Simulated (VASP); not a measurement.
Runs of VASP 6.6.1 on K. The structure is that of space group P4/mmm (No. 123), or close to it. The cells are those of the table. 

```csv
cell,gap on the mesh (eV),pressure (GPa)
"a = 4.021, b = 4.021, c = 4.953 Å, 1 atom",none,0.2
"a = 5.205, b = 5.205, c = 3.429 Å, 1 atom",none,0.1
"a = 3.751, b = 3.751, c = 5.692 Å, 1 atom",none,(a)
"a = 4.088, b = 4.088, c = 4.537 Å, 1 atom",none,0.2
"a = 4.225, b = 4.225, c = 5.205 Å, 1 atom",none,-0.2
```

Alike in all rows: task single point; level r2SCAN; potentials or basis VASP PAW PBE potentials, release 64 (K_sv); no spin polarisation; k mesh 12 × 12 × 12; cutoff (eV) 520; smearing gaussian 0.15 eV.

Q: Fill in the values left out.

A: (a) 0.8.

Caveats: the PAW data sets were made with another functional, which shifts forces and pressure a little.

A gap of «none» marks levels without a gap at the run's occupations.

Timing: 5 timed runs behind this (r2SCAN single point) took 3.3 to 11 min of wall time each (median 4.2 min), on one MPI rank of AMD EPYC 9R45 (Zen 5) or Intel Xeon 6975P-C (Granite Rapids). Launch command: `mpirun -np 1 vasp_std > vasp.out`. The hosts were shared, so the times are rough.
